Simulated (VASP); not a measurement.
## Si: single point with LDA

Si:

```
Si
1.0
     3.75227    0.00000    0.00000
    -1.87614    3.24956    0.00000
     0.00000    0.00000    6.45541
Si
4
Direct
  0.33333 0.66667 0.04872
  0.66667 0.33333 0.54872
  0.33333 0.66667 0.45128
  0.66667 0.33333 0.95128
```

This isn't the form of Si at room conditions, which is diamond.

This cell differs from its parent crystal: atoms shifted along a free coordinate, c/a of the conventional cell at fixed volume 1.7204.

```yaml
Program: VASP 6.6.1
Task: single point
Functional: LDA
Potentials_or_basis: VASP PAW LDA potentials, release 64 (Si)
Cutoff: 520 eV
k_mesh: 12 × 12 × 6
Occupations: gaussian, width 0.03 eV
Spin: no spin polarisation
Dipole_correction: no
Further_INCAR_settings: ALGO = Normal; EDIFF = 1e-07; NBANDS = 16
```

```json
{
 "Pressure": "2.6 GPa",
 "Largest force": "1.915 eV/Å",
 "Band gap on the k mesh": "zero (bands 8 and 9 overlap by 0.37 eV)"
}
```

Forces in eV/Å, atoms in the order of the input:
```
Si   0.000  0.000  1.915
Si   0.000  0.000  1.915
Si   0.000  0.000 -1.915
Si   0.000  0.000 -1.915
```

Stress tensor (GPa, compression positive):
```
 8.28  0.00  0.00
 0.00  8.28  0.00
 0.00  0.00 -8.70
```

Levels at points of the mesh, in eV from the Fermi level:
| k point | band 6 | band 7 | band 8 | band 9 | band 10 | band 11 |
| --- | --- | --- | --- | --- | --- | --- |
| (0.00, 0.00, 0.00) | -0.80 | -0.80 | 0.28 | 0.89 | 0.93 | 1.94 |
| (0.50, 0.00, 0.00) | -3.51 | -2.82 | -2.29 | -0.08 | 1.68 | 3.04 |
| (0.00, 0.00, 0.50) | -1.43 | -1.43 | -1.43 | 1.60 | 1.60 | 2.62 |
| (0.50, 0.00, 0.50) | -2.99 | -2.46 | -2.46 | 0.55 | 0.55 | 0.81 |

Run time: 46 s on 1 thread of AMD EPYC 9R45 96-Core Processor (Zen 5), with other jobs on the host, peak memory 0.16 GiB.

Caveat: the stress differs along the axes, from -9 to 8 GPa; semilocal functionals underestimate gaps, and a narrow one can read as zero; forces of over 1 eV/Å act on the atoms, so gaps and moduli don't describe the material at rest.
